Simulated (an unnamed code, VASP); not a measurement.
**Two plane-wave programs on Hf2CO2**

```
O Hf C
1.0
     3.21306    0.00000    0.00000
    -1.60653    2.78259    0.00000
     0.00000    0.00000   25.98000
O Hf C
2 2 1
Direct
  0.00000 0.00000 0.53058
  0.33333 0.66667 0.70834
  0.33333 0.66667 0.56670
  0.00000 0.00000 0.67210
  0.66667 0.33333 0.61938
```

Alike in both runs: task single point; functional PBEsol; dispersion D4; k mesh 12 × 12 × 1; occupations gaussian, width 0.04 eV; no spin polarisation.

```csv
,VASP,unnamed code
version,VASP 6.6.1,unnamed code
potentials or method,"VASP PAW PBE potentials, release 64 (O, Hf_pv, C), cutoff 520 eV","scalar-relativistic, plane waves, PAW"
valence electrons in the cell,36,68
```

VASP gave:

- gap on the k mesh at the Fermi level (eV): 0.89
- least direct gap on the mesh (eV): 2.01
- rms of the force components (eV/Å): 0.070

Task: What did the unnamed code give for the same quantities?

Result: gap on the k mesh at the Fermi level (eV): 0.85; least direct gap on the mesh (eV): 2.00; rms of the force components (eV/Å): 0.014.

VASP's potentials were made for PBE, not for PBEsol, and the unnamed code warns of the same on its side. VASP's potentials hold 36 valence electrons a cell and the unnamed code's 68, so a difference there can come from the potentials and not from the codes. The unnamed code's warnings: xc potential rough in thin density.

Spin-orbit coupling is off throughout.

Run times:

|  | VASP | unnamed code |
| --- | --- | --- |
| wall time | not given | 7.2 s |
| run on | 1 core | 2 threads |
| processor | Intel Xeon Platinum 8375C (Ice Lake) | Intel Xeon 6975P-C (Granite Rapids) |
| launch command | `mpirun -np 1 vasp_std > vasp.out` | `dft run input.yaml --threads 2 --pin off --max-ram 5120MiB --backend cpu --events-out ev --progress --plain --runs-dir out` |

Each time is that of a single run on a host shared with other jobs, which can slow it. A run may also have computed things that aren't shown. The unnamed code was a development build. These times show the scale of the cost.
